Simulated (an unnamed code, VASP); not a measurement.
# NiO: VASP beside the unnamed code

```xyz
2
Lattice="0.0000 2.1245 2.1245 2.1245 0.0000 2.1245 2.1245 2.1245 0.0000" Properties=species:S:1:pos:R:3 pbc="T T T"
Ni    0.0000    0.0000    0.0000
O     2.1245    2.1245    2.1245
```

Alike in both runs: task single point; functional PBEsol; k mesh 18 × 18 × 18; occupations gaussian, width 0.1 eV; collinear spin.

```csv
,VASP,unnamed code
version,VASP 6.6.1,unnamed code
potentials or method,"VASP PAW PBE potentials, release 64 (Ni, O)","scalar-relativistic, plane waves, PAW"
plane-wave cutoff (eV),520,420
valence electrons in the cell,16,24
```

|  | VASP | unnamed code | unnamed code less VASP |
| --- | --- | --- | --- |
| gap on the k mesh at the Fermi level (eV) | none | none | - |
| pressure (GPa) | -15.0 | -14.7 | +0.32 |
| net moment per atom (μB) | 0.81 | 0.83 | +0.023 |
| size of the moment on the site where the two differ most (μB) | 0.24 | 0.27 | +0.025 |

VASP's potentials were made for PBE, not for PBEsol. Site moments also hang on the region over which each program counts them. A gap of «none» marks a metal or a gap that the smearing closes. VASP's potentials hold 16 valence electrons a cell and the unnamed code's 24, so a difference there can come from the potentials and not from the codes.

Time and hardware:

|  | VASP | unnamed code |
| --- | --- | --- |
| wall time | not given | 17 s |
| run on | 1 core | 1 thread |
| processor | Intel Xeon 8481C | Intel Xeon Platinum 8488C (Sapphire Rapids) |
| launch command | `mpirun -np 1 vasp_std > vasp.out` | `dft run input.yaml --threads 1 --pin off --max-ram 2560MiB --backend cpu --events-out ev --progress --plain --runs-dir out` |

Each run was timed once on a host shared with other jobs, which can slow it. A run may also have computed things that aren't shown. The unnamed code was a development build.
